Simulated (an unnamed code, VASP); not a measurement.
## Tl: VASP beside the unnamed code

```
Tl
1.0
     3.40140    0.00000    0.00000
    -1.70070    2.94570    0.00000
     0.00000    0.00000    5.44300
Tl
2
Cartesian
  0.0000 1.9638 1.3608
  1.7007 0.9819 4.0823
```

Alike in both runs: task single point; functional LDA; k mesh 11 × 11 × 6; occupations gaussian, width 0.1 eV; no spin polarisation.

|  | VASP | unnamed code |
| --- | --- | --- |
| version | VASP 6.6.1 | unnamed code |
| potentials or method | VASP PAW LDA potentials, release 64 (Tl_d) | plane waves (420 eV) with PAW, scalar-relativistic |
| plane-wave cutoff (eV) | 520 | 420 |
| valence electrons in the cell | 26 | 26 |

VASP gave:

- pressure (GPa): 0.0
- traceless stress, the component that is largest in VASP (GPa): 0.31

Estimate the unnamed code's values.

pressure (GPa): 0.0; traceless stress, the component that is largest in VASP (GPa): 0.26.

The unnamed code warns that its potentials were made for another functional, while VASP's fit it. LDA's correlation is that of Perdew and Zunger in VASP and of Perdew and Wang (1992) in the unnamed code.

Spin-orbit coupling is off throughout.

Run times:

- unnamed code: 1.4 s of wall time on 2 threads of an Arm Neoverse V1, started by `dft run input.yaml --threads 2 --pin off --max-ram 5120MiB --backend cpu --events-out ev --progress --plain --runs-dir out`.

Each run was timed once on a shared host, so it is rough. A run may also have computed things that aren't shown. The unnamed code was a development build. These times show the scale of the cost.
